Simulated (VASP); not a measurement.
Write the native input for VASP 6.6.1 that does the following.

- Task: single point
- Functional: PBEsol
- Potentials or basis: VASP PAW PBE potentials, release 64 (Cr_pv)
- Cutoff: 400 eV
- k mesh: 20 × 20 × 20
- Occupations: gaussian, width 0.1 eV
- Spin: no spin polarisation
- Dipole correction: no
- k mesh for the DOS: 30 × 30 × 30
- Occupations for the DOS: tetrahedron
- Further INCAR settings: ALGO = Normal; EDIFF = 1e-06; NBANDS = 12

Crystal: Cr.

```
CELL_PARAMETERS angstrom
-1.40709 1.40709 1.40709
1.40709 -1.40709 1.40709
1.40709 1.40709 -1.40709
ATOMIC_POSITIONS crystal
Cr 0.00000 0.00000 0.00000
```

These files were run (other wordings do the same):

POSCAR

```
Cr
1.0
   -1.4070850488      1.4070850488      1.4070850488
    1.4070850488     -1.4070850488      1.4070850488
    1.4070850488      1.4070850488     -1.4070850488
Cr
1
Direct
    0.0000000000      0.0000000000      0.0000000000
```

INCAR.step1

```
SYSTEM = Cr
  PREC = Accurate
  ENCUT = 400
  EDIFF = 1E-6
  ISMEAR = 0
  SIGMA = 0.1
  LREAL = .False.
  LASPH = .True.
  NELM = 120
  ALGO = Normal
  ISIF = 2
  LWAVE = .False.
  LCHARG = .True.
  LMAXMIX = 4
  GGA = PS
  NBANDS = 12
  GGA_COMPAT = .False.
  NEDOS = 2001
  LORBIT = 11
```

KPOINTS.step1

```
Automatic mesh
0
Gamma
  20 20 20
  0 0 0
```

INCAR.step2

```
SYSTEM = Cr
  PREC = Accurate
  ENCUT = 400
  EDIFF = 1E-6
  ISMEAR = -5
  SIGMA = 0.1
  LREAL = .False.
  LASPH = .True.
  NELM = 120
  ALGO = Normal
  ISIF = 2
  LWAVE = .False.
  LCHARG = .False.
  LMAXMIX = 4
  GGA = PS
  LORBIT = 11
  NBANDS = 12
  NEDOS = 1001
  ICHARG = 11
  GGA_COMPAT = .False.
```

KPOINTS.step2

```
Automatic mesh
0
Gamma
  30 30 30
  0 0 0
```

Potentials or basis: VASP PAW PBE potentials, release 64 (Cr_pv).

Command:

```bash
$ cat potpaw_PBE.64/Cr_pv/POTCAR > POTCAR
$ cp INCAR.step1 INCAR
$ cp KPOINTS.step1 KPOINTS
$ mpirun -np 1 vasp_std > vasp.out
$ cp INCAR.step2 INCAR
$ cp KPOINTS.step2 KPOINTS
$ mpirun -np 1 vasp_std > vasp.out
```

It gave:

```
Valence electrons inside the program's atomic spheres : Cr 11.13
```

Caveat: the run has no spin polarisation.

It took 62 s on 1 thread of Intel Xeon 8481C, with other jobs on the host, peak memory 0.24 GiB.
